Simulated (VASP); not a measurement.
Input of a VASP 6.6.1 run:

INCAR

```
SYSTEM = GeH2Pb
PREC = Accurate
ENCUT = 450
EDIFF = 1E-7
ISMEAR = 0
SIGMA = 0.05
LREAL = .FALSE.
LASPH = .TRUE.
NELM = 120
ALGO = Normal
ISIF = 2
LWAVE = .FALSE.
LCHARG = .FALSE.
LDIPOL = .TRUE.
IDIPOL = 3
DIPOL = 0.5 0.5 0.503
GGA = PE
IVDW = 12
IBRION = 2
NSW = 60
EDIFFG = -0.04
GGA_COMPAT = .FALSE.
NELMIN = 4
NELMDL = -8
```

The input KPOINTS:

```
Automatic mesh
0
G
  9 9 1
  0 0 0
```

POSCAR

```
GeH2Pb
1.0
    4.5239340804      0.0000000000      0.0000000000
   -2.2619670402      3.9178418387      0.0000000000
    0.0000000000      0.0000000000     22.1450163281
Ge Pb H
1 1 2
Direct
    0.3333333333      0.6666666667      0.5231144998
    0.6666666667      0.3333333333      0.4877207080
    0.3333333333      0.6666666667      0.5935880170
    0.6666666667      0.3333333333      0.4064119830
```

Potentials or basis: VASP PAW PBE potentials, release 64 (Ge_d, Pb_d, H).

Command:

```console
$ cat potpaw_PBE.64/Ge_d/POTCAR potpaw_PBE.64/Pb_d/POTCAR potpaw_PBE.64/H/POTCAR > POTCAR
$ mpirun -np 1 vasp_std > vasp.out
```

(1) What does it give for the dispersion energy per atom?

(2) Estimate the band gap on the k mesh.

## Answers

(1) -0.083 eV.

(2) zero (filled and empty bands touch).

Caveat: the relaxation stopped at its first step, so nothing moved; spin-orbit coupling is left out, which moves the levels of the heavy elements.

Run time: the PBE+D3(BJ) relaxation behind this (4 atoms in its input) took 6.1 min of wall time on one MPI rank of Intel Xeon 8259CL. The host was shared with other jobs.
